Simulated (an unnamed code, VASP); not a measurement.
CsBr: VASP beside the unnamed code

POSCAR

```
CsBr
1.0
    4.3193780977      0.0000000000      0.0000000000
    0.0000000000      4.3193780977      0.0000000000
    0.0000000000      0.0000000000      4.3552289359
Cs Br
1 1
Direct
    0.0000000000      0.0000000000      0.0000000000
    0.5000000000      0.5000000000      0.5000000000
```

INCAR.step1

```
SYSTEM = CsBr
  ALGO = Normal
  EDIFF = 1E-5
  ENCUT = 520
  GGA = PE
  ISIF = 2
  ISMEAR = 0
  LASPH = .TRUE.
  LCHARG = .FALSE.
  LREAL = .FALSE.
  LWAVE = .TRUE.
  NBANDS = 15
  NELM = 100
  PREC = Accurate
  SIGMA = 0.01
```

Contents of INCAR.step2:

```
SYSTEM = CsBr
  ALGO = Normal
  EDIFF = 1E-6
  ENCUT = 520
  GGA = PE
  HFSCREEN = 0.2079
  ISIF = 2
  ISMEAR = 0
  ISTART = 1
  LASPH = .TRUE.
  LCHARG = .FALSE.
  LHFCALC = .TRUE.
  LREAL = .FALSE.
  LWAVE = .FALSE.
  NBANDS = 15
  NELM = 100
  PREC = Accurate
  PRECFOCK = Normal
  SIGMA = 0.01
```

KPOINTS

```
k-points
0
G
  4 4 4
  0 0 0
```

Input for the unnamed code:

```yaml
crystal:
  lattice:
    - [4.3193780977, 0.0, 0.0]
    - [0.0, 4.3193780977, 0.0]
    - [0.0, 0.0, 4.3552289359]
  atoms:
    - { symbol: Cs, position: [0.0, 0.0, 0.0] }
    - { symbol: Br, position: [0.5, 0.5, 0.5] }
kpoints:
  mp_grid: { grid: [4, 4, 4] }
  band_path:
    path: [[0.0, 0.0, 0.0], [0.0, 0.5, 0.0], [0.5, 0.5, 0.0], [0.5, 0.5, 0.5]]
    npoints: 1
hamiltonian:
  xc: hse06
scf:
  occupations: { method: fixed }
  n_extra_bands: 4
output:
  forces: true
  stress: true
  eigenvalues: true
```

Change from the starting cell: uniaxial_z strain +0.8%.

Alike in both runs: task single point; functional HSE06; k mesh 4 × 4 × 4; no spin polarisation.

|  | VASP | unnamed code |
| --- | --- | --- |
| version | VASP 6.6.1 | unnamed code |
| potentials or method | VASP PAW PBE potentials, release 64 (Cs_sv, Br) | plane waves, PAW |
| plane-wave cutoff (eV) | 520 | 420 |
| occupations | gaussian, width 0.01 eV | fixed |
| valence electrons in the cell | 16 | 16 |

The unnamed code gave:

```
gap on the k mesh at the Fermi level (eV)                     : 5.56
pressure (GPa)                                                : 0.3
traceless stress, the component that is largest in VASP (GPa) : -0.13
```

Task: Which values does VASP return?

Result: gap on the k mesh at the Fermi level (eV): 5.55; pressure (GPa): 0.3; traceless stress, the component that is largest in VASP (GPa): -0.13.

The unnamed code's warnings: stress exchange threshold loose, stress scf threshold loose.

Neither program's run includes spin-orbit coupling.

How long it took:

|  | VASP | unnamed code |
| --- | --- | --- |
| wall time | not given | 66 s |
| run on | 1 core | 4 threads |
| processor | Intel Xeon Platinum 8259CL (Skylake/Cascade Lake) | not recorded |
| launch command | `mpirun -np 1 vasp_std > vasp.out` | `dft run input.yaml --threads 4 --pin off --max-ram 3686MiB --backend cpu --events-out ev --progress --plain --runs-dir out` |

Each run was timed once on a shared host, so it is rough. A time includes anything else that the run computed. The unnamed code was a development build. These times show the scale of the cost.
